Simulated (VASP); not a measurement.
A run of VASP 6.6.1 is set up as follows.

Contents of INCAR:

```
SYSTEM = Gd
ALGO = Normal
EDIFF = 1E-7
EDIFFG = -0.005
ENCUT = 600
GGA = PE
IBRION = 2
ISIF = 3
ISMEAR = -1
ISPIN = 2
LASPH = .True.
LCHARG = .False.
LMAXMIX = 6
LORBIT = 11
LREAL = .False.
LWAVE = .False.
MAGMOM = 7
NELM = 150
NSW = 32
PREC = Accurate
PSTRESS = 700.0
SIGMA = 0.05
```

KPOINTS

```
k-points
0
Gamma
  17 17 17
  0 0 0
```

File POSCAR:

```
Gd
1.0
   -1.6021416304      1.6021416304      1.6021416304
    1.6021416304     -1.6021416304      1.6021416304
    1.6021416304      1.6021416304     -1.6021416304
Gd
1
Direct
    0.0000000000      0.0000000000      0.0000000000
```

Potentials or basis: VASP PAW PBE potentials, release 64 (Gd).

Run with:

```bash
$ cat potpaw_PBE.64/Gd/POTCAR > POTCAR
$ mpirun -np 1 vasp_std > vasp.out
```

Problem. What does it give for the space group after relaxing (to 0.1 Å)?

Solution. Im-3m (No. 229).

Problem. What does it give for the relaxed volume?

Solution. 16.57 Å³/atom.

Final structure:
```xyz
1
Lattice="-1.6059 1.6059 1.6059 1.6059 -1.6059 1.6059 1.6059 1.6059 -1.6059" Properties=species:S:1:pos:R:3 pbc="T T T"
Gd    0.0000    0.0000    0.0000
```

Caveat: the cell is relaxed towards a set pressure, so the run minimises the enthalpy, not the energy; semilocal functionals describe open f shells poorly, which spoils levels, moments and volumes. The state reached can hang on the start; a lower one may exist.

Cost: the PBE cell relaxation behind this took 11 min on one MPI rank of virtual AMD Turin. The host was shared, so the time is rough.
